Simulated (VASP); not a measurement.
# ZrH3 in VASP: notebook

Runs on ZrH3. Level: PBEsol. Tasks: single point.

Everything below comes from runs of VASP 6.6.1. Logs are shortened: lines on timing, memory, paths and dates and some standing lists are left out, and cuts for length are marked.

### Step 1. The cell of the first run

It takes space group Pm-3m (No. 221, cubic). The conventional cell has a = 3.126 Å, b = 3.126 Å, c = 3.126 Å, α = 90.00°, β = 90.00°, γ = 90.00°. Within 2.9 Å of Zr (site symmetry m-3m) lie 12 H at 2.21 Å. H (site symmetry 4/mmm) has 4 Zr at 2.21 Å and 8 H at 2.21 Å within 2.9 Å.

### Step 2. Single point, PBEsol

Contents of INCAR:

```
PREC     = Accurate       # precision mode
ENCUT    = 500            # plane-wave cutoff, eV
EDIFF    = 1E-6           # SCF threshold, eV
ISMEAR   = -1             # smearing method
SIGMA    = 0.1            # smearing width, eV
LREAL    = False          # projectors in reciprocal space
LASPH    = True           # aspherical terms in the spheres
NELM     = 120            # most SCF steps
ALGO     = Normal         # electronic algorithm
ISIF     = 2              # what is computed and relaxed
LWAVE    = False          # write WAVECAR
LCHARG   = False          # write CHGCAR
GGA      = PS             # functional
NBANDS   = 16             # bands
GGA_COMPAT= False
```

Contents of KPOINTS:

```
Automatic mesh
0
Gamma
  4 4 4
```

Contents of POSCAR:

```
ZrH3
1.0
    3.1260380000      0.0000000000      0.0000000000
    0.0000000000      3.1260380000      0.0000000000
    0.0000000000      0.0000000000      3.1260380000
Zr H
1 3
Direct
    0.0000000000      0.0000000000      0.0000000000
    0.0000000000      0.5000000000      0.5000000000
    0.5000000000      0.0000000000      0.5000000000
    0.5000000000      0.5000000000      0.0000000000
```

Potentials or basis: VASP PAW PBE potentials, release 64 (Zr_sv, H).

Started as:

```sh
cat potpaw_PBE.64/Zr_sv/POTCAR potpaw_PBE.64/H/POTCAR > POTCAR
mpirun -np 1 vasp_std > vasp.out
```

OUTCAR:

```text
PREC = Accurate
   ENCUT = 500
   EDIFF = 1E-6
   ISMEAR = -1
   LREAL = False
   LASPH = True
   NELM = 120
   ISIF = 2
   GGA = PS

 ion  position               nearest neighbor table
   1  0.000  0.000  0.000-   2 2.21   3 2.21   4 2.21   2 2.21   3 2.21   2 2.21   4 2.21   2 2.21
                             3 2.21   4 2.21   3 2.21   4 2.21
   2  0.000  0.500  0.500-   1 2.21   1 2.21   1 2.21   1 2.21
   3  0.500  0.000  0.500-   1 2.21   1 2.21   1 2.21   1 2.21
   4  0.500  0.500  0.000-   1 2.21   1 2.21   1 2.21   1 2.21

  LATTYP: Found a simple cubic cell.
 ALAT       =     3.1260380000

  Lattice vectors:

 A1 = (   3.1260380000,   0.0000000000,   0.0000000000)
 A2 = (   0.0000000000,   3.1260380000,   0.0000000000)
 A3 = (   0.0000000000,   0.0000000000,   3.1260380000)

Analysis of symmetry for initial positions (statically):
=====================================================================
 Subroutine PRICEL returns:
 Original cell was already a primitive cell.

 Routine SETGRP: Setting up the symmetry group for a
 simple cubic supercell.

 Subroutine GETGRP returns: Found 48 space group operations
 (whereof 48 operations were pure point group operations)
 out of a pool of 48 trial point group operations.

The static configuration has the point symmetry O_h .

Analysis of symmetry for dynamics (positions and initial velocities):
=====================================================================
 Subroutine PRICEL returns:
 Original cell was already a primitive cell.

 Routine SETGRP: Setting up the symmetry group for a
 simple cubic supercell.

 Subroutine GETGRP returns: Found 48 space group operations
 (whereof 48 operations were pure point group operations)
 out of a pool of 48 trial point group operations.

The dynamic configuration has the point symmetry O_h .

 Subroutine INISYM returns: Found 48 space group operations
 (whereof 48 operations are pure point group operations),
 and found     1 'primitive' translations

----------------------------------------------------------------------------------------

                                     Primitive cell

  volume of cell :      30.5480

[... 73 lines left out ...]
   LSORBIT =      F    spin-orbit coupling
   LASPH  =      T    aspherical Exc in radial PAW
   ENCUT  =  500.0 eV  36.75 Ry    6.06 a.u.   5.70  5.70  5.70*2*pi/ulx,y,z
   NELM   =    120;   NELMIN=  2; NELMDL= -5     # of ELM steps
   EDIFF  = 0.1E-05   stopping-criterion for ELM
   LREAL  =      F    real-space projection
   EDIFFG = 0.1E-04   stopping-criterion for IOM
   NSW    =      0    number of steps for IOM
   IBRION =     -1    ionic relax: 0-MD 1-quasi-New 2-CG
   NFREE  =      0    steps in history (QN), initial steepest desc. (CG)
   ISIF   =      2    stress and relaxation
   ISYM   =      2    0-nonsym 1-usesym 2-fastsym
   POTIM  = 0.5000    time-step for ionic-motion
   TEBEG  =    0.0;   TEEND  =   0.0 temperature during run
   PSTRESS=    0.0 pullay stress
   NELECT =      15.0000    total number of electrons
   NUPDOWN=      -1.0000    fix difference up-down
   EMIN   =  10.00;   EMAX   =-10.00  energy-range for DOS
   EFERMI =   0.00;   METHOD = LEGACY
   ISMEAR =    -1;   SIGMA  =   0.10  broadening in eV -4-tet -1-fermi 0-gaus
   EFERMI_NEDOS =   21; number of points for ismear=-14 and -15
   IALGO  =     38    algorithm
   IMIX   =      4    mixing-type and parameters
     AMIX     =   0.40;   BMIX     =  1.00
     AMIX_MAG =   1.60;   BMIX_MAG =  1.00
  volume/ion in A,a.u.               =       7.64        51.54
  Fermi-wavevector in a.u.,A,eV,Ry     =   1.291549  2.440674 22.695874  1.668100
  Thomas-Fermi vector in A             =   2.423312
   LORBIT       =      0    0 simple, 1 ext, 2 COOP (PROOUT), +10 PAW based schemes
   GGA     = PS    functional components
   LHFCALC =     F    Hartree Fock is set to
   AEXX    =    0.0000 exact exchange contribution
   IVDW    =     0    specifies the selected vdW correction
   LEPSILON=     F    determine dielectric tensor
   LRPA    =     F    only Hartree local field effects (RPA)
 non-spin polarized calculation
  energy-cutoff  :      500.00
  volume of cell :       30.55
 maximum number of plane-waves:       804
 NGX is ok and might be reduce to    24
   NGX = 11   NGY = 11   NGZ = 11

 number of electron      15.0000002 magnetization

 Free energy of the ion-electron system (eV)
  ---------------------------------------------------
  ext. energy  EPLUGINS =         0.00000000
  ---------------------------------------------------
  free energy    TOTEN  =       -20.22468037 eV

  energy without entropy =      -20.18034466  energy(sigma->0) =      -20.20251251

 E-fermi :   8.0587     XC(G=0): -11.3091

 val. band max:        7.8704000020   @ k =   0.5000   0.0000   0.0000
 cond. band min:       8.1758266046   @ k =   0.5000   0.2500   0.2500
 fundamental gap:      0.3054266026
 Fermi energy:         8.0586583373

 k-point     1 :       0.0000    0.0000    0.0000
  band No.  band energies     occupation
      1     -41.5005      2.00000
      2     -19.2480      2.00000
      3     -19.2480      2.00000
      4     -19.2480      2.00000
      5      -2.4208      2.00000
      6       3.5742      2.00000
[... 167 lines left out ...]
      3     -19.7518      2.00000
      4     -19.7518      2.00000
      5       1.8898      2.00000
      6       1.8898      2.00000
[... 8 lines left out ...]
     15      16.3157      0.00000
     16      16.3157      0.00000

------------------------ aborting loop because EDIFF is reached ----------------------------------------

  FORCE on cell =-STRESS in cart. coord.  units (eV):
  Direction    XX          YY          ZZ          XY          YZ          ZX
  --------------------------------------------------------------------------------------
  -------------------------------------------------------------------------------------
  Total       -0.7364413     -0.7364413     -0.7364413      0.0000000      0.0000000      0.0000000
  in kB      -38.6247724    -38.6247724    -38.6247724      0.0000000      0.0000000      0.0000000
  external PRESSURE =     -38.6247724 kB  Pullay stress =       0.0000000 kB

 VOLUME and BASIS-vectors are now :
 -----------------------------------------------------------------------------
  energy-cutoff  :      500.00
  volume of cell :       30.55
      direct lattice vectors                 reciprocal lattice vectors
     3.126038000  0.000000000  0.000000000     0.319893744  0.000000000  0.000000000
     0.000000000  3.126038000  0.000000000     0.000000000  0.319893744  0.000000000
     0.000000000  0.000000000  3.126038000     0.000000000  0.000000000  0.319893744

 POSITION                                       TOTAL-FORCE (eV/Angst)
 -----------------------------------------------------------------------------------
      0.00000      0.00000      0.00000         0.000000      0.000000      0.000000
      0.00000      1.56302      1.56302         0.000000      0.000000      0.000000
      1.56302      0.00000      1.56302         0.000000      0.000000      0.000000
      1.56302      1.56302      0.00000         0.000000      0.000000      0.000000
 -----------------------------------------------------------------------------------
    total drift:                                0.000000      0.000000      0.000000

  FREE ENERGIE OF THE ION-ELECTRON SYSTEM (eV)
  ---------------------------------------------------
  free  energy   TOTEN  =       -20.2246803665 eV

  energy  without entropy=      -20.1803446591  energy(sigma->0) =      -20.20251251
```

stdout:

```text
POSCAR found type information on POSCAR ZrH
 POSCAR found :  2 types and       4 ions
 scaLAPACK will be used
 -----------------------------------------------------------------------------
|                                                                             |
|                                                                             |
|     You enforced a specific xc type in the INCAR file but a different       |
|     I HOPE YOU KNOW WHAT YOU ARE DOING!                                     |
|                                                                             |
 -----------------------------------------------------------------------------

 LDA part: xc-table for (Slater+PW92), standard interpolation
 POSCAR, INCAR and KPOINTS ok, starting setup
 FFT: planning ... GRIDC
 FFT: planning ... GRID_SOFT
 FFT: planning ... GRID
 WAVECAR not read
 entering main loop
```

Run time: 6.6 s. Hardware: 1 thread of Intel Xeon 8259CL, shared host; peak memory 0.13 GiB.

What came out:

* Free energy: -20.2247 eV
* Pressure: -3.9 GPa

Caveat: the k points lie up to 0.50 Å⁻¹ apart; the PAW data sets were made with another functional, which shifts forces and pressure a little.

[end of part 1 of 2]
